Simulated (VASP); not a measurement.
CdS: relaxation of cell and atoms with PBEsol+D4

CdS:

```
CELL_PARAMETERS angstrom
0.00000 2.75324 2.75324
2.75324 0.00000 2.75324
2.75324 2.75324 0.00000
ATOMIC_POSITIONS crystal
Cd 0.00000 0.00000 0.00000
S 0.50000 0.50000 0.50000
```

```
Program                : VASP 6.6.1
Task                   : relaxation of cell and atoms
Functional             : PBEsol
Dispersion             : D4
Potentials or basis    : VASP PAW PBE potentials, release 64 (Cd, S)
Cutoff                 : 600 eV
k mesh                 : 8 × 8 × 8
Occupations            : fermi-dirac, width 0.05 eV
Spin                   : no spin polarisation
Dipole correction      : no
Further INCAR settings : ALGO = Normal; EDIFF = 1e-06; IBRION = 2; EDIFFG = -0.01; NSW = 60; ISIF = 3
```

- Relaxed volume: 19.36 Å³/atom
- Relaxed cell: a = 3.798 Å, b = 3.798 Å, c = 3.798 Å, α = 60.00°, β = 60.00°, γ = 60.00°
- Space group after relaxing (to 0.05 Å): Fm-3m (No. 225)
- Energy gained by relaxing: 28.3 meV/atom
- Ionic steps: 3
- Pressure after relaxing: 0.0 GPa
- Dispersion energy per atom: -0.231 eV

The path:
```
step  energy change (eV)  largest force (eV/Å)  pressure (GPa)  volume (Å³)
   1              0.0000                0.0000           -5.58        41.74
   2             -0.0451                0.0000            3.11        37.50
   3             -0.0565                0.0000            0.00        38.73
```

Final structure:
```yaml
crystal:
  lattice:
    - [0.00000, 2.68531, 2.68531]
    - [2.68531, 0.00000, 2.68531]
    - [2.68531, 2.68531, 0.00000]
  atoms:
    - { symbol: Cd, position: [0.00000, 0.00000, 0.00000] }
    - { symbol: S, position: [0.50000, 0.50000, 0.50000] }
```

Levels at points of the mesh, in eV from the Fermi level:
```tsv
k point	band 6	band 7	band 8	band 9	band 10	band 11	band 12	band 13
(0.00, 0.00, 0.00)	-7.87	-1.02	-1.02	-1.02	0.91	9.03	9.03	9.03
(0.50, 0.00, 0.00)	-7.62	-5.31	-0.13	-0.13	3.17	5.62	5.62	7.10
(0.50, 0.50, 0.00)	-6.74	-4.85	-2.55	-2.55	-0.01	5.68	9.97	11.44
```

It took 38 s on 1 thread of Intel(R) Xeon(R) Platinum 8488C (Sapphire Rapids) (shared host), peak memory 0.19 GiB.

Caveat: the PAW data sets were made with another functional, which shifts forces and pressure a little; pairwise dispersion overbinds metals, which lowers pressure and volume.
